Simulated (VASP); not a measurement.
# InGaP2 (P-4m2) in VASP: notebook

The runs below take InGaP2 through single point, with PBE.

Everything below comes from runs of VASP 6.6.1. Logs are shortened: lines on timing, memory, paths and dates and some standing lists are left out, and cuts for length are marked.

## 1. The cell of the first run

Symmetry: P-4m2, No. 115, tetragonal system. Conventional cell: a = 4.004 Å, b = 4.004 Å, c = 5.713 Å, α = 90.00°, β = 90.00°, γ = 90.00°. Within 3.2 Å of Ga (site symmetry -4m2) lie 4 P at 2.39 Å. P (site symmetry 2mm) has 2 Ga at 2.39 Å and 2 In at 2.53 Å within 3.2 Å. Within 3.3 Å of In (site symmetry -4m2) lie 4 P at 2.53 Å.

## 2. Single point, PBE

INCAR

```
PREC = Accurate ; ENCUT = 500
EDIFF = 1E-6 ; ISMEAR = 1
SIGMA = 0.001 ; LREAL = False
LASPH = True ; NELM = 120
ALGO = Normal ; ISIF = 2
LWAVE = False ; LCHARG = False
GGA = PE ; NBANDS = 26
GGA_COMPAT = False
```

KPOINTS

```
Automatic mesh
0
Gamma
  4 4 4
```

POSCAR

```
InGaP2
1.0
    4.0043302189      0.0000000000      0.0000000000
    0.0000000000      4.0043302189      0.0000000000
    0.0000000000      0.0000000000      5.7125965203
Ga P In
1 2 1
Direct
    0.0000000000      0.0000000000      0.0000000000
    0.0000000000      0.5000000000      0.2286480184
    0.5000000000      0.0000000000      0.7713519816
    0.5000000000      0.5000000000      0.5000000000
```

Potentials or basis: VASP PAW PBE potentials, release 64 (Ga_d, P, In_d).

Run with:

```
$ cat potpaw_PBE.64/Ga_d/POTCAR potpaw_PBE.64/P/POTCAR potpaw_PBE.64/In_d/POTCAR > POTCAR
$ mpirun -np 1 vasp_std > vasp.out
```

OUTCAR:

```text
PREC = Accurate
   ENCUT = 500
   EDIFF = 1E-6
   ISMEAR = 1
   LREAL = False
   LASPH = True
   NELM = 120
   ISIF = 2
   GGA = PE

 ion  position               nearest neighbor table
   1  0.000  0.000  0.000-   2 2.39   3 2.39   2 2.39   3 2.39
   2  0.000  0.500  0.229-   1 2.39   1 2.39   4 2.53   4 2.53
   3  0.500  0.000  0.771-   1 2.39   1 2.39   4 2.53   4 2.53
   4  0.500  0.500  0.500-   2 2.53   3 2.53   3 2.53   2 2.53

  LATTYP: Found a simple tetragonal cell.
 ALAT       =     4.0043302189
 C/A-ratio  =     1.4266047524

  Lattice vectors:

 A1 = (   4.0043302189,   0.0000000000,   0.0000000000)
 A2 = (   0.0000000000,   4.0043302189,   0.0000000000)
 A3 = (   0.0000000000,   0.0000000000,   5.7125965203)

Analysis of symmetry for initial positions (statically):
=====================================================================
 Subroutine PRICEL returns:
 Original cell was already a primitive cell.

 Routine SETGRP: Setting up the symmetry group for a
 simple tetragonal supercell.

 Subroutine GETGRP returns: Found  8 space group operations
 (whereof  8 operations were pure point group operations)
 out of a pool of 16 trial point group operations.

The static configuration has the point symmetry D_2d.

Analysis of symmetry for dynamics (positions and initial velocities):
=====================================================================
 Subroutine PRICEL returns:
 Original cell was already a primitive cell.

 Routine SETGRP: Setting up the symmetry group for a
 simple tetragonal supercell.

 Subroutine GETGRP returns: Found  8 space group operations
 (whereof  8 operations were pure point group operations)
 out of a pool of 16 trial point group operations.

The dynamic configuration has the point symmetry D_2d.

 Subroutine INISYM returns: Found  8 space group operations
 (whereof  8 operations are pure point group operations),
 and found     1 'primitive' translations

----------------------------------------------------------------------------------------

                                     Primitive cell

  volume of cell :      91.5995

  direct lattice vectors                    reciprocal lattice vectors
     4.004330219  0.000000000  0.000000000     0.249729654  0.000000000  0.000000000
     0.000000000  4.004330219  0.000000000     0.000000000  0.249729654  0.000000000
     0.000000000  0.000000000  5.712596520     0.000000000  0.000000000  0.175051747

  length of vectors
     4.004330219  4.004330219  5.712596520     0.249729654  0.249729654  0.175051747

  position of ions in fractional coordinates (direct lattice)
     0.000000000  0.000000000  0.000000000
     0.000000000  0.500000000  0.228648018
     0.500000000  0.000000000  0.771351982
     0.500000000  0.500000000  0.500000000

  ion indices of the primitive-cell ions
   primitive index   ion index
                 1           1
                 2           2
                 3           3
                 4           4

----------------------------------------------------------------------------------------

 KPOINTS: Automatic mesh

Automatic generation of k-mesh.
 Grid dimensions read from file:
 generate k-points for:    4    4    4

 Generating k-lattice:

  Cartesian coordinates                     Fractional coordinates (reciprocal lattice)
     0.062432413  0.000000000  0.000000000     0.250000000  0.000000000  0.000000000
     0.000000000  0.062432413  0.000000000     0.000000000  0.250000000  0.000000000
     0.000000000  0.000000000  0.043762937     0.000000000  0.000000000  0.250000000

  Length of vectors
     0.062432413  0.062432413  0.043762937

  Shift w.r.t. Gamma in fractional coordinates (k-lattice)
     0.000000000  0.000000000  0.000000000

 Subroutine IBZKPT returns following result:
 ===========================================

 Found     18 irreducible k-points:

 Following reciprocal coordinates:
            Coordinates               Weight
  0.000000  0.000000  0.000000      1.000000
  0.250000  0.000000  0.000000      4.000000
  0.500000  0.000000  0.000000      2.000000
  0.250000  0.250000  0.000000      4.000000
  0.500000  0.250000  0.000000      4.000000
  0.500000  0.500000  0.000000      1.000000
[... 10 lines left out ...]
  0.500000  0.250000  0.500000      4.000000
  0.500000  0.500000  0.500000      1.000000
   k-points           NKPTS =     18   k-points in BZ     NKDIM =     18   number of bands    NBANDS=     26
   number of dos      NEDOS =    301   number of ions     NIONS =      4
   total plane-waves  NPLWV =  37800
   dimension x,y,z NGX =    30 NGY =   30 NGZ =   42
   dimension x,y,z NGXF=    60 NGYF=   60 NGZF=   84
   ions per type =               1   2   1
   NGX,Y,Z   is equivalent  to a cutoff of  12.45, 12.45, 12.22 a.u.
   NGXF,Y,Z  is equivalent  to a cutoff of  24.91, 24.91, 24.45 a.u.
 SYSTEM =  unknown system
   PREC   = accura    normal or accurate (medium, high low for compatibility)
   ISTART =      0    job   : 0-new  1-cont  2-samecut
   ICHARG =      2    charge: 1-file 2-atom 10-const
   ISPIN  =      1    spin polarized calculation?
   LNONCOLLINEAR =      F non collinear calculations
   LSORBIT =      F    spin-orbit coupling
   LASPH  =      T    aspherical Exc in radial PAW
   ENCUT  =  500.0 eV  36.75 Ry    6.06 a.u.   7.30  7.30 10.42*2*pi/ulx,y,z
   NELM   =    120;   NELMIN=  2; NELMDL= -5     # of ELM steps
   EDIFF  = 0.1E-05   stopping-criterion for ELM
   LREAL  =      F    real-space projection
   EDIFFG = 0.1E-04   stopping-criterion for IOM
   NSW    =      0    number of steps for IOM
   IBRION =     -1    ionic relax: 0-MD 1-quasi-New 2-CG
   NFREE  =      0    steps in history (QN), initial steepest desc. (CG)
   ISIF   =      2    stress and relaxation
   ISYM   =      2    0-nonsym 1-usesym 2-fastsym
   POTIM  = 0.5000    time-step for ionic-motion
   TEBEG  =    0.0;   TEEND  =   0.0 temperature during run
   PSTRESS=    0.0 pullay stress
   NELECT =      36.0000    total number of electrons
   NUPDOWN=      -1.0000    fix difference up-down
   EMIN   =  10.00;   EMAX   =-10.00  energy-range for DOS
   EFERMI =   0.00;   METHOD = LEGACY
   ISMEAR =     1;   SIGMA  =   0.00  broadening in eV -4-tet -1-fermi 0-gaus
   EFERMI_NEDOS =   21; number of points for ismear=-14 and -15
   IALGO  =     38    algorithm
   IMIX   =      4    mixing-type and parameters
     AMIX     =   0.40;   BMIX     =  1.00
     AMIX_MAG =   1.60;   BMIX_MAG =  1.00
  volume/ion in A,a.u.               =      22.90       154.54
  Fermi-wavevector in a.u.,A,eV,Ry     =   1.199162  2.266088 19.565038  1.437990
  Thomas-Fermi vector in A             =   2.335032
   LORBIT       =      0    0 simple, 1 ext, 2 COOP (PROOUT), +10 PAW based schemes
   GGA     = PE    functional components
   LHFCALC =     F    Hartree Fock is set to
   AEXX    =    0.0000 exact exchange contribution
   IVDW    =     0    specifies the selected vdW correction
   LEPSILON=     F    determine dielectric tensor
   LRPA    =     F    only Hartree local field effects (RPA)
 non-spin polarized calculation
 Methfessel and Paxton  Order N= 1 SIGMA  =   0.00
  energy-cutoff  :      500.00
  volume of cell :       91.60
 maximum number of plane-waves:      2357
 NGX is ok and might be reduce to    30
   NGX = 15   NGY = 15   NGZ = 21

 number of electron      36.0000000 magnetization

 Free energy of the ion-electron system (eV)
  ---------------------------------------------------
  ext. energy  EPLUGINS =         0.00000000
  ---------------------------------------------------
  free energy    TOTEN  =       -17.33458001 eV

  energy without entropy =      -17.33458001  energy(sigma->0) =      -17.33458001

 E-fermi :   4.9777     XC(G=0):  -9.4948

 val. band max:        4.9382815823   @ k =   0.0000   0.0000   0.0000
 cond. band min:       5.8517683438   @ k =   0.0000   0.0000   0.0000
 fundamental gap:      0.9134867614
 Fermi energy:         4.9777190330

 k-point     1 :       0.0000    0.0000    0.0000
  band No.  band energies     occupation
      1      -9.7709      2.00000
      2      -9.6978      2.00000
      3      -9.6978      2.00000
      4      -9.6596      2.00000
      5      -9.6084      2.00000
      6      -9.3865      2.00000
[... 18 lines left out ...]
     25      13.3669      0.00000
     26      14.1362      0.00000

 k-point     2 :       0.2500    0.0000    0.0000
  band No.  band energies     occupation
      1      -9.7591      2.00000
      2      -9.7150      2.00000
      3      -9.6957      2.00000
      4      -9.6519      2.00000
      5      -9.6132      2.00000
      6      -9.3597      2.00000
[... 18 lines left out ...]
     25      12.5534      0.00000
     26      12.8781      0.00000

 k-point     3 :       0.5000    0.0000    0.0000
  band No.  band energies     occupation
      1      -9.7518      2.00000
      2      -9.7284      2.00000
      3      -9.6935      2.00000
      4      -9.6438      2.00000
      5      -9.6180      2.00000
      6      -9.3518      2.00000
[... 18 lines left out ...]
     25      10.9459      0.00000
     26      11.2681      0.00000

 k-point     4 :       0.2500    0.2500    0.0000
  band No.  band energies     occupation
      1      -9.7549      2.00000
      2      -9.7324      2.00000
      3      -9.6874      2.00000
      4      -9.6480      2.00000
      5      -9.6193      2.00000
      6      -9.3367      2.00000
[... 18 lines left out ...]
     25      11.3753      0.00000
     26      11.6500      0.00000

 k-point     5 :       0.5000    0.2500    0.0000
  band No.  band energies     occupation
      1      -9.7580      2.00000
      2      -9.7457      2.00000
      3      -9.6780      2.00000
      4      -9.6420      2.00000
      5      -9.6253      2.00000
      6      -9.3339      2.00000
[... 18 lines left out ...]
     25      13.0783      0.00000
     26      13.3298      0.00000

 k-point     6 :       0.5000    0.5000    0.0000
  band No.  band energies     occupation
      1      -9.7650      2.00000
      2      -9.7650      2.00000
      3      -9.6596      2.00000
      4      -9.6397      2.00000
      5      -9.6325      2.00000
      6      -9.3179      2.00000
[... 253 lines left out ...]
 k-point    15 :       0.5000    0.0000    0.5000
  band No.  band energies     occupation
      1      -9.7554      2.00000
      2      -9.7286      2.00000
      3      -9.6951      2.00000
      4      -9.6445      2.00000
      5      -9.6200      2.00000
      6      -9.3615      2.00000
[... 18 lines left out ...]
     25      12.3848      0.00000
     26      12.7020      0.00000

 k-point    16 :       0.2500    0.2500    0.5000
  band No.  band energies     occupation
      1      -9.7529      2.00000
      2      -9.7282      2.00000
      3      -9.6882      2.00000
      4      -9.6472      2.00000
      5      -9.6197      2.00000
      6      -9.3530      2.00000
[... 18 lines left out ...]
     25      10.6475      0.00000
     26      11.2875      0.00000

 k-point    17 :       0.5000    0.2500    0.5000
  band No.  band energies     occupation
      1      -9.7551      2.00000
      2      -9.7406      2.00000
      3      -9.6788      2.00000
      4      -9.6413      2.00000
      5      -9.6254      2.00000
      6      -9.3488      2.00000
[... 18 lines left out ...]
     25      12.0593      0.00000
     26      12.8711      0.00000

 k-point    18 :       0.5000    0.5000    0.5000
  band No.  band energies     occupation
      1      -9.7553      2.00000
      2      -9.7553      2.00000
      3      -9.6599      2.00000
      4      -9.6375      2.00000
      5      -9.6307      2.00000
      6      -9.3368      2.00000
[... 18 lines left out ...]
     25      10.9682      0.00000
     26      11.0621      0.00000

------------------------ aborting loop because EDIFF is reached ----------------------------------------

  FORCE on cell =-STRESS in cart. coord.  units (eV):
  Direction    XX          YY          ZZ          XY          YZ          ZX
  --------------------------------------------------------------------------------------
  -------------------------------------------------------------------------------------
  Total        1.2863782      1.2863782      0.8962901      0.0000000      0.0000000      0.0000000
  in kB       22.5001772     22.5001772     15.6771040      0.0000000      0.0000000      0.0000000
  external PRESSURE =      20.2258195 kB  Pullay stress =       0.0000000 kB

 VOLUME and BASIS-vectors are now :
 -----------------------------------------------------------------------------
  energy-cutoff  :      500.00
  volume of cell :       91.60
      direct lattice vectors                 reciprocal lattice vectors
     4.004330219  0.000000000  0.000000000     0.249729654  0.000000000  0.000000000
     0.000000000  4.004330219  0.000000000     0.000000000  0.249729654  0.000000000
     0.000000000  0.000000000  5.712596520     0.000000000  0.000000000  0.175051747

 POSITION                                       TOTAL-FORCE (eV/Angst)
 -----------------------------------------------------------------------------------
      0.00000      0.00000      0.00000         0.000000     -0.000000     -0.000000
      0.00000      2.00217      1.30617         0.000000     -0.000000     -0.004502
      2.00217      0.00000      4.40642         0.000000     -0.000000      0.004502
      2.00217      2.00217      2.85630        -0.000000      0.000000     -0.000000
 -----------------------------------------------------------------------------------
    total drift:                                0.000000      0.000000      0.000000

  FREE ENERGIE OF THE ION-ELECTRON SYSTEM (eV)
  ---------------------------------------------------
  free  energy   TOTEN  =       -17.3345800066 eV

  energy  without entropy=      -17.3345800066  energy(sigma->0) =      -17.33458001
```

Wall time 62 s (1 thread of AMD EPYC (Zen 3), shared host); peak memory 0.17 GiB.

Results:

| Quantity | Value |
| --- | --- |
| Free energy | -17.3346 eV |
| Pressure | 2.0 GPa |
| Largest force | 0.005 eV/Å |
| Band gap on the k mesh | 0.91 eV |

Forces in eV/Å, atoms in the order of the input:
```
Ga   0.000  0.000  0.000
P    0.000  0.000 -0.005
P    0.000  0.000  0.005
In   0.000  0.000  0.000
```

Stress tensor (GPa, compression positive):
```
2.25 0.00 0.00
0.00 2.25 0.00
0.00 0.00 1.57
```

Levels at points of the mesh, in eV from the valence-band top:
| k point | band 15 | band 16 | band 17 | band 18 | band 19 | band 20 | band 21 | band 22 |
| --- | --- | --- | --- | --- | --- | --- | --- | --- |
| (0.00, 0.00, 0.00) | -2.56 | -0.19 | 0.00 | 0.00 | 0.91 | 1.75 | 2.07 | 3.96 |
| (0.50, 0.00, 0.00) | -3.27 | -2.99 | -1.48 | -0.82 | 2.44 | 3.59 | 4.89 | 5.22 |
| (0.50, 0.50, 0.00) | -2.69 | -2.52 | -2.52 | -2.32 | 1.66 | 1.66 | 1.80 | 2.18 |
| (0.00, 0.00, 0.50) | -1.93 | -1.93 | -1.20 | -1.20 | 2.11 | 2.17 | 3.29 | 3.68 |
| (0.50, 0.00, 0.50) | -1.44 | -1.11 | -1.08 | -0.72 | 1.18 | 1.69 | 4.32 | 4.70 |
| (0.50, 0.50, 0.50) | -3.31 | -3.21 | -3.16 | -3.16 | 4.41 | 4.42 | 4.42 | 4.51 |

Caveat: spin-orbit coupling is left out, which moves the levels of the heavy elements. A k mesh can miss the band edges.

[end of part 1 of 2]
